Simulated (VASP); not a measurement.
Input of a VASP 6.6.1 run:

Contents of INCAR:

```
  PREC = Accurate
  ENCUT = 600
  EDIFF = 1E-6
  ISMEAR = 0
  SIGMA = 0.1
  LREAL = F
  LASPH = T
  NELM = 200
  ALGO = Normal
  ISIF = 2
  LWAVE = F
  LCHARG = T
  ISPIN = 2
  MAGMOM = 3 0 0
  LORBIT = 11
  LMAXMIX = 4
  GGA = PE
  LELF = T
  LVHAR = T
  NBANDS = 23
  GGA_COMPAT = F
```

The input KPOINTS:

```
regular mesh
0
Gamma
  18 18 8
```

POSCAR

```
CrO2
1.0
    2.8937217999      0.0000000000      0.0000000000
   -1.4468609000      2.5060365902      0.0000000000
    0.0000000000      0.0000000000      5.3431273234
Cr O
1 2
Direct
    0.0000000000      0.0000000000      0.0000000000
    0.3333333333      0.6666666667      0.1774269764
    0.6666666667      0.3333333333      0.8225730236
```

Potentials or basis: VASP PAW PBE potentials, release 64 (Cr_pv, O).

Command:

```sh
$ cat potpaw_PBE.64/Cr_pv/POTCAR potpaw_PBE.64/O/POTCAR > POTCAR
$ mpirun -np 1 vasp_std > vasp.out
```

(1) What does it give for the pressure?

(2) Predict the site moments.

(3) Predict the band gap on the k mesh.

## Answers

(1) 0.4 GPa.

(2) Cr +2.07; O -0.06 μB.

(3) zero (filled and empty bands overlap).

Caveat: an empty level that is flat over the whole mesh can mark a ghost state of the potentials, or a narrow d or f band; a cell with one magnetic atom can't hold antiferromagnetic order, which such compounds often take; semilocal functionals often make such compounds metallic where correlation or magnetic order opens a gap, which also shifts bond lengths.

Run time: the PBE single point behind this (3 atoms in its input) needed 17 min (wall time) on one MPI rank of virtual AMD Turin. The machine was shared with other jobs, which can slow a run.
